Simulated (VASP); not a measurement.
# Ga2AsP (P-4m2) in VASP: a series of runs

Runs on Ga2AsP. Level: PBE. Tasks: single point, relaxation of cell and atoms.

Everything below comes from runs of VASP 6.6.1. Logs are shortened: lines on timing, memory, paths and dates and some standing lists are left out, and cuts for length are marked.

## (1) The cell of the first run

It takes space group P-4m2 (No. 115, tetragonal). Conventional cell: a = 3.855 Å, b = 3.855 Å, c = 5.451 Å, α = 90.00°, β = 90.00°, γ = 90.00°. Ga (site symmetry 2mm) has 2 As at 2.36 Å and 2 P at 2.36 Å within 3.1 Å. P (site symmetry -4m2) has 4 Ga at 2.36 Å within 3.1 Å. Within 3.1 Å of As (site symmetry -4m2) lie 4 Ga at 2.36 Å.

## (2) Single point, PBE

Input file INCAR:

```
SYSTEM = Ga2AsP
PREC     = Accurate       ! precision mode
ENCUT    = 520            ! plane-wave cutoff, eV
EDIFF    = 1E-7           ! SCF threshold, eV
ISMEAR   = 0              ! smearing method
SIGMA    = 0.1            ! smearing width, eV
LREAL    = .False.        ! projectors in reciprocal space
LASPH    = .True.         ! aspherical terms in the spheres
NELM     = 60             ! most SCF steps
ALGO     = Normal         ! electronic algorithm
ISIF     = 2              ! what is computed and relaxed
LWAVE    = .False.        ! write WAVECAR
LCHARG   = .False.        ! write CHGCAR
GGA      = PE             ! functional
NBANDS   = 26             ! bands
```

Input file KPOINTS:

```
Automatic mesh
0
Gamma
  4 4 4
  0 0 0
```

Input file POSCAR:

```
Ga2AsP
1.0
    3.8547260200      0.0000000000      0.0000000000
    0.0000000000      3.8547260200      0.0000000000
    0.0000000000      0.0000000000      5.4514058200
Ga P As
2 1 1
Direct
    0.5000000000      0.0000000000      0.7500000000
    0.0000000000      0.5000000000      0.2500000000
    0.5000000000      0.5000000000      0.5000000000
    0.0000000000      0.0000000000      0.0000000000
```

Potentials or basis: VASP PAW PBE potentials, release 64 (Ga_d, P, As).

The run is started by

```sh
cat potpaw_PBE.64/Ga_d/POTCAR potpaw_PBE.64/P/POTCAR potpaw_PBE.64/As/POTCAR > POTCAR
mpirun -np 1 vasp_std > vasp.out
```

OUTCAR:

```text
SYSTEM = Ga2AsP
   PREC = Accurate
   ENCUT = 520
   EDIFF = 1E-7
   ISMEAR = 0
   LREAL = .False.
   LASPH = .True.
   NELM = 60
   ISIF = 2
   GGA = PE

 ion  position               nearest neighbor table
   1  0.500  0.000  0.750-   3 2.36   4 2.36   3 2.36   4 2.36
   2  0.000  0.500  0.250-   3 2.36   4 2.36   4 2.36   3 2.36
   3  0.500  0.500  0.500-   1 2.36   2 2.36   1 2.36   2 2.36
   4  0.000  0.000  0.000-   1 2.36   2 2.36   2 2.36   1 2.36

  LATTYP: Found a simple tetragonal cell.
 ALAT       =     3.8547260200
 C/A-ratio  =     1.4142135632

  Lattice vectors:

 A1 = (   3.8547260200,   0.0000000000,   0.0000000000)
 A2 = (   0.0000000000,   3.8547260200,   0.0000000000)
 A3 = (   0.0000000000,   0.0000000000,   5.4514058200)

Analysis of symmetry for initial positions (statically):
=====================================================================
 Subroutine PRICEL returns:
 Original cell was already a primitive cell.

 Routine SETGRP: Setting up the symmetry group for a
 simple tetragonal supercell.

 Subroutine GETGRP returns: Found  8 space group operations
 (whereof  8 operations were pure point group operations)
 out of a pool of 16 trial point group operations.

The static configuration has the point symmetry D_2d.

Analysis of symmetry for dynamics (positions and initial velocities):
=====================================================================
 Subroutine PRICEL returns:
 Original cell was already a primitive cell.

 Routine SETGRP: Setting up the symmetry group for a
 simple tetragonal supercell.

 Subroutine GETGRP returns: Found  8 space group operations
 (whereof  8 operations were pure point group operations)
 out of a pool of 16 trial point group operations.

The dynamic configuration has the point symmetry D_2d.

 Subroutine INISYM returns: Found  8 space group operations
 (whereof  8 operations are pure point group operations),
 and found     1 'primitive' translations

----------------------------------------------------------------------------------------

                                     Primitive cell

  volume of cell :      81.0020

  direct lattice vectors                    reciprocal lattice vectors
     3.854726020  0.000000000  0.000000000     0.259421810  0.000000000  0.000000000
     0.000000000  3.854726020  0.000000000     0.000000000  0.259421810  0.000000000
     0.000000000  0.000000000  5.451405820     0.000000000  0.000000000  0.183438921

  length of vectors
     3.854726020  3.854726020  5.451405820     0.259421810  0.259421810  0.183438921

  position of ions in fractional coordinates (direct lattice)
     0.500000000  0.000000000  0.750000000
     0.000000000  0.500000000  0.250000000
     0.500000000  0.500000000  0.500000000
     0.000000000  0.000000000  0.000000000

  ion indices of the primitive-cell ions
   primitive index   ion index
                 1           1
                 2           2
                 3           3
                 4           4

----------------------------------------------------------------------------------------

 KPOINTS: Automatic mesh

Automatic generation of k-mesh.
 Grid dimensions read from file:
 generate k-points for:    4    4    4

 Generating k-lattice:

  Cartesian coordinates                     Fractional coordinates (reciprocal lattice)
     0.064855452  0.000000000  0.000000000     0.250000000  0.000000000  0.000000000
     0.000000000  0.064855452  0.000000000     0.000000000  0.250000000  0.000000000
     0.000000000  0.000000000  0.045859730     0.000000000  0.000000000  0.250000000

  Length of vectors
     0.064855452  0.064855452  0.045859730

  Shift w.r.t. Gamma in fractional coordinates (k-lattice)
     0.000000000  0.000000000  0.000000000

 Subroutine IBZKPT returns following result:
 ===========================================

 Found     18 irreducible k-points:

 Following reciprocal coordinates:
            Coordinates               Weight
  0.000000  0.000000  0.000000      1.000000
  0.250000  0.000000  0.000000      4.000000
  0.500000  0.000000  0.000000      2.000000
  0.250000  0.250000  0.000000      4.000000
  0.500000  0.250000  0.000000      4.000000
  0.500000  0.500000  0.000000      1.000000
[... 10 lines left out ...]
  0.500000  0.250000  0.500000      4.000000
  0.500000  0.500000  0.500000      1.000000
   k-points           NKPTS =     18   k-points in BZ     NKDIM =     18   number of bands    NBANDS=     26
   number of dos      NEDOS =    301   number of ions     NIONS =      4
   total plane-waves  NPLWV =  37800
   dimension x,y,z NGX =    30 NGY =   30 NGZ =   42
   dimension x,y,z NGXF=    60 NGYF=   60 NGZF=   84
   ions per type =               2   1   1
   NGX,Y,Z   is equivalent  to a cutoff of  12.94, 12.94, 12.81 a.u.
   NGXF,Y,Z  is equivalent  to a cutoff of  25.88, 25.88, 25.62 a.u.
 SYSTEM =  Ga2AsP
   PREC   = accura    normal or accurate (medium, high low for compatibility)
   ISTART =      0    job   : 0-new  1-cont  2-samecut
   ICHARG =      2    charge: 1-file 2-atom 10-const
   ISPIN  =      1    spin polarized calculation?
   LNONCOLLINEAR =      F non collinear calculations
   LSORBIT =      F    spin-orbit coupling
   LASPH  =      T    aspherical Exc in radial PAW
   ENCUT  =  520.0 eV  38.22 Ry    6.18 a.u.   7.17  7.17 10.14*2*pi/ulx,y,z
   NELM   =     60;   NELMIN=  2; NELMDL= -5     # of ELM steps
   EDIFF  = 0.1E-06   stopping-criterion for ELM
   LREAL  =      F    real-space projection
   EDIFFG = 0.1E-05   stopping-criterion for IOM
   NSW    =      0    number of steps for IOM
   IBRION =     -1    ionic relax: 0-MD 1-quasi-New 2-CG
   NFREE  =      0    steps in history (QN), initial steepest desc. (CG)
   ISIF   =      2    stress and relaxation
   ISYM   =      2    0-nonsym 1-usesym 2-fastsym
   POTIM  = 0.5000    time-step for ionic-motion
   TEBEG  =    0.0;   TEEND  =   0.0 temperature during run
   PSTRESS=    0.0 pullay stress
   NELECT =      36.0000    total number of electrons
   NUPDOWN=      -1.0000    fix difference up-down
   EMIN   =  10.00;   EMAX   =-10.00  energy-range for DOS
   EFERMI =   0.00;   METHOD = LEGACY
   ISMEAR =     0;   SIGMA  =   0.10  broadening in eV -4-tet -1-fermi 0-gaus
   EFERMI_NEDOS =   21; number of points for ismear=-14 and -15
   IALGO  =     38    algorithm
   IMIX   =      4    mixing-type and parameters
     AMIX     =   0.40;   BMIX     =  1.00
     AMIX_MAG =   1.60;   BMIX_MAG =  1.00
  volume/ion in A,a.u.               =      20.25       136.66
  Fermi-wavevector in a.u.,A,eV,Ry     =   1.249330  2.360891 21.236318  1.560825
  Thomas-Fermi vector in A             =   2.383375
   LORBIT       =      0    0 simple, 1 ext, 2 COOP (PROOUT), +10 PAW based schemes
   GGA     = PE    functional components
   LHFCALC =     F    Hartree Fock is set to
   AEXX    =    0.0000 exact exchange contribution
   IVDW    =     0    specifies the selected vdW correction
   LEPSILON=     F    determine dielectric tensor
   LRPA    =     F    only Hartree local field effects (RPA)
 non-spin polarized calculation
 Gauss-broadening in eV      SIGMA  =   0.10
  energy-cutoff  :      520.00
  volume of cell :       81.00
 maximum number of plane-waves:      2212
 NGX is ok and might be reduce to    30
   NGX = 15   NGY = 15   NGZ = 21

 number of electron      35.9999989 magnetization

 Free energy of the ion-electron system (eV)
  ---------------------------------------------------
  ext. energy  EPLUGINS =         0.00000000
  ---------------------------------------------------
  free energy    TOTEN  =       -17.01906264 eV

  energy without entropy =      -17.01906264  energy(sigma->0) =      -17.01906264

 E-fermi :   5.2884     XC(G=0):  -9.9522

 val. band max:        4.8521777197   @ k =   0.0000   0.0000   0.0000
 cond. band min:       6.2837553946   @ k =   0.5000   0.5000   0.0000
 fundamental gap:      1.4315776749
 Fermi energy:         5.2883532659

 k-point     1 :       0.0000    0.0000    0.0000
  band No.  band energies     occupation
      1     -10.1039      2.00000
      2      -9.9671      2.00000
      3      -9.9671      2.00000
      4      -9.9637      2.00000
      5      -9.8982      2.00000
      6      -9.8954      2.00000
[... 18 lines left out ...]
     25      13.2096      0.00000
     26      14.8045      0.00000

 k-point     2 :       0.2500    0.0000    0.0000
  band No.  band energies     occupation
      1     -10.0954      2.00000
      2     -10.0017      2.00000
      3      -9.9573      2.00000
      4      -9.9497      2.00000
      5      -9.9144      2.00000
      6      -9.9040      2.00000
[... 18 lines left out ...]
     25      12.9192      0.00000
     26      13.2846      0.00000

 k-point     3 :       0.5000    0.0000    0.0000
  band No.  band energies     occupation
      1     -10.0946      2.00000
      2     -10.0266      2.00000
      3      -9.9420      2.00000
      4      -9.9418      2.00000
      5      -9.9231      2.00000
      6      -9.9184      2.00000
[... 18 lines left out ...]
     25      11.0993      0.00000
     26      11.1141      0.00000

 k-point     4 :       0.2500    0.2500    0.0000
  band No.  band energies     occupation
      1     -10.1041      2.00000
      2     -10.0289      2.00000
      3      -9.9362      2.00000
      4      -9.9299      2.00000
      5      -9.9215      2.00000
      6      -9.9001      2.00000
[... 18 lines left out ...]
     25      11.7085      0.00000
     26      11.7919      0.00000

 k-point     5 :       0.5000    0.2500    0.0000
  band No.  band energies     occupation
      1     -10.1200      2.00000
      2     -10.0459      2.00000
      3      -9.9219      2.00000
      4      -9.9205      2.00000
      5      -9.9113      2.00000
      6      -9.9000      2.00000
[... 18 lines left out ...]
     25      13.6781      0.00000
     26      14.2122      0.00000

 k-point     6 :       0.5000    0.5000    0.0000
  band No.  band energies     occupation
      1     -10.1433      2.00000
      2     -10.0651      2.00000
      3      -9.9072      2.00000
      4      -9.8976      2.00000
      5      -9.8976      2.00000
      6      -9.8924      2.00000
[... 253 lines left out ...]
 k-point    15 :       0.5000    0.0000    0.5000
  band No.  band energies     occupation
      1     -10.1021      2.00000
      2     -10.0312      2.00000
      3      -9.9503      2.00000
      4      -9.9458      2.00000
      5      -9.9286      2.00000
      6      -9.9271      2.00000
[... 18 lines left out ...]
     25      12.9203      0.00000
     26      12.9301      0.00000

 k-point    16 :       0.2500    0.2500    0.5000
  band No.  band energies     occupation
      1     -10.0952      2.00000
      2     -10.0267      2.00000
      3      -9.9441      2.00000
      4      -9.9313      2.00000
      5      -9.9272      2.00000
      6      -9.9219      2.00000
[... 18 lines left out ...]
     25      11.1258      0.00000
     26      11.1353      0.00000

 k-point    17 :       0.5000    0.2500    0.5000
  band No.  band energies     occupation
      1     -10.1131      2.00000
      2     -10.0365      2.00000
      3      -9.9425      2.00000
      4      -9.9229      2.00000
      5      -9.9218      2.00000
      6      -9.9126      2.00000
[... 18 lines left out ...]
     25      12.8560      0.00000
     26      12.8999      0.00000

 k-point    18 :       0.5000    0.5000    0.5000
  band No.  band energies     occupation
      1     -10.1267      2.00000
      2     -10.0459      2.00000
      3      -9.9335      2.00000
      4      -9.9137      2.00000
      5      -9.9010      2.00000
      6      -9.9010      2.00000
[... 18 lines left out ...]
     25      10.9657      0.00000
     26      10.9657      0.00000

------------------------ aborting loop because EDIFF is reached ----------------------------------------

  FORCE on cell =-STRESS in cart. coord.  units (eV):
  Direction    XX          YY          ZZ          XY          YZ          ZX
  --------------------------------------------------------------------------------------
  -------------------------------------------------------------------------------------
  Total        4.4325771      4.4325771      3.8321154      0.0000000      0.0000000      0.0000000
  in kB       87.6741047     87.6741047     75.7972799      0.0000000      0.0000000      0.0000000
  external PRESSURE =      83.7151631 kB  Pullay stress =       0.0000000 kB

 VOLUME and BASIS-vectors are now :
 -----------------------------------------------------------------------------
  energy-cutoff  :      520.00
  volume of cell :       81.00
      direct lattice vectors                 reciprocal lattice vectors
     3.854726020  0.000000000  0.000000000     0.259421810  0.000000000  0.000000000
     0.000000000  3.854726020  0.000000000     0.000000000  0.259421810  0.000000000
     0.000000000  0.000000000  5.451405820     0.000000000  0.000000000  0.183438921

 POSITION                                       TOTAL-FORCE (eV/Angst)
 -----------------------------------------------------------------------------------
      1.92736      0.00000      4.08855        -0.000000     -0.000000     -0.883136
      0.00000      1.92736      1.36285        -0.000000     -0.000000      0.883136
      1.92736      1.92736      2.72570        -0.000000      0.000000      0.000000
      0.00000      0.00000      0.00000         0.000000     -0.000000      0.000000
 -----------------------------------------------------------------------------------
    total drift:                                0.000000      0.000000      0.000000

  FREE ENERGIE OF THE ION-ELECTRON SYSTEM (eV)
  ---------------------------------------------------
  free  energy   TOTEN  =       -17.0190626381 eV

  energy  without entropy=      -17.0190626380  energy(sigma->0) =      -17.01906264
```

Run time: 60 s. Hardware: 1 thread of Intel Xeon 8259CL, shared host; peak memory 0.2 GiB.

What came out:

```
Free energy            : -17.0191 eV
Pressure               : 8.4 GPa
Largest force          : 0.883 eV/Å
Band gap on the k mesh : 1.43 eV
```

Forces on the atoms (eV/Å):
```
Ga   0.000  0.000 -0.883
Ga   0.000  0.000  0.883
P    0.000  0.000  0.000
As   0.000  0.000  0.000
```

Caveat: the cell stands under pressure. A k mesh can miss the band edges.

## (3) Single point, PBE

This run uses another cell than the first one, of 22.24 Å³/atom.

Input file INCAR:

```
PREC     = Accurate       # precision mode
ENCUT    = 520            # plane-wave cutoff, eV
EDIFF    = 1E-6           # SCF threshold, eV
ISMEAR   = 0              # smearing method
SIGMA    = 0.1            # smearing width, eV
LREAL    = F              # projectors in reciprocal space
LASPH    = T              # aspherical terms in the spheres
NELM     = 80             # most SCF steps
ALGO     = Normal         # electronic algorithm
ISIF     = 2              # what is computed and relaxed
LWAVE    = F              # write WAVECAR
LCHARG   = F              # write CHGCAR
GGA      = PE             # functional
NBANDS   = 26             # bands
```

Input file KPOINTS:

```
regular mesh
0
Gamma
  4 4 4
```

Input file POSCAR:

```
Ga2AsP
1.0
    3.9952189035      0.0000000000      0.0000000000
    0.0000000000      3.9952189035      0.0000000000
    0.0000000000      0.0000000000      5.5741452814
Ga P As
2 1 1
Direct
    0.5000000000      0.0000000000      0.7409666558
    0.0000000000      0.5000000000      0.2590333442
    0.5000000000      0.5000000000      0.5000000000
    0.0000000000      0.0000000000      0.0000000000
```

Potentials or basis: VASP PAW PBE potentials, release 64 (Ga_d, P, As).

The run is started by

```sh
cat potpaw_PBE.64/Ga_d/POTCAR potpaw_PBE.64/P/POTCAR potpaw_PBE.64/As/POTCAR > POTCAR
mpirun -np 1 vasp_std > vasp.out
```

Wall time 70 s (1 thread of Intel Xeon 8259CL, shared host); peak memory 0.2 GiB.

Results (log left out):

* Free energy: -17.2576 eV
* Pressure: 0.1 GPa
* Largest force: 0.013 eV/Å
* Band gap on the k mesh: 0.79 eV

Forces in eV/Å, atoms in the order of the input:
```
Ga   0.000  0.000 -0.013
Ga   0.000  0.000  0.013
P    0.000  0.000  0.000
As   0.000  0.000  0.000
```

Levels at points of the mesh, in eV from the valence-band top:
```tsv
k point	band 15	band 16	band 17	band 18	band 19	band 20	band 21	band 22
(0.00, 0.00, 0.00)	-2.68	-0.03	-0.03	0.00	0.79	1.55	1.59	3.77
(0.50, 0.00, 0.00)	-3.23	-3.18	-1.52	-0.97	2.51	3.00	5.43	5.51
(0.50, 0.50, 0.00)	-2.69	-2.55	-2.55	-2.44	1.36	1.76	1.76	1.87
(0.00, 0.00, 0.50)	-1.94	-1.94	-1.42	-1.42	1.76	2.17	3.31	3.46
(0.50, 0.00, 0.50)	-1.46	-1.09	-1.04	-0.87	1.16	1.16	4.48	4.50
(0.50, 0.50, 0.50)	-3.41	-3.41	-3.27	-3.23	4.61	4.61	4.70	4.77
```

A k mesh can miss the band edges.

(Continued in part 2 of 2.)
